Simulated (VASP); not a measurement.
Wanted: the native input for a VASP 6.6.1 run.

| Property | Result |
| --- | --- |
| Task | single point |
| Functional | PBE |
| Potentials or basis | VASP PAW PBE potentials, release 64 (W_sv) |
| Cutoff | 520 eV |
| k mesh | 11 × 11 × 1 |
| Occupations | gaussian, width 0.1 eV |
| Spin | no spin polarisation |
| Dipole correction | yes |
| Further INCAR settings | ALGO = Fast; EDIFF = 1e-07; NBANDS = 58 |

The structure of W lies in POSCAR:

```
W
1.0
    3.1835485389      0.0000000000      0.0000000000
    0.0000000000      3.1835485389      0.0000000000
    0.0000000000      0.0000000000     24.5506456167
W
7
Direct
    0.5000000000      0.5000000000      0.3054909479
    0.0000000000      0.0000000000      0.3703272986
    0.5000000000      0.5000000000      0.4351636493
    0.0000000000      0.0000000000      0.5000000000
    0.5000000000      0.5000000000      0.5648363507
    0.0000000000      0.0000000000      0.6296727014
    0.5000000000      0.5000000000      0.6945090521
```

These files were run (other wordings do the same):

INCAR

```
PREC = Accurate ; ENCUT = 520
EDIFF = 1E-7 ; ISMEAR = 0
SIGMA = 0.1 ; LREAL = F
LASPH = T ; NELM = 80
ALGO = Fast ; ISIF = 2
LWAVE = F ; LCHARG = F
LDIPOL = T ; IDIPOL = 3
DIPOL = 0.5 0.5 0.500 ; GGA = PE
NBANDS = 58
```

KPOINTS

```
regular mesh
0
Gamma
  11 11 1
```

Potentials or basis: VASP PAW PBE potentials, release 64 (W_sv).

Run with:

```console
$ cat potpaw_PBE.64/W_sv/POTCAR > POTCAR
$ mpirun -np 1 vasp_std > vasp.out
```

It gave:

* Largest force: 1.763 eV/Å
* Band gap on the k mesh: zero (bands 49 and 50 overlap by 1.93 eV)

Caveat: spin-orbit coupling is left out, which moves the levels of the heavy elements.

Wall time 5.1 min on 1 thread of Intel(R) Xeon(R) 6975P-C (Granite Rapids) (shared host), peak memory 0.45 GiB.
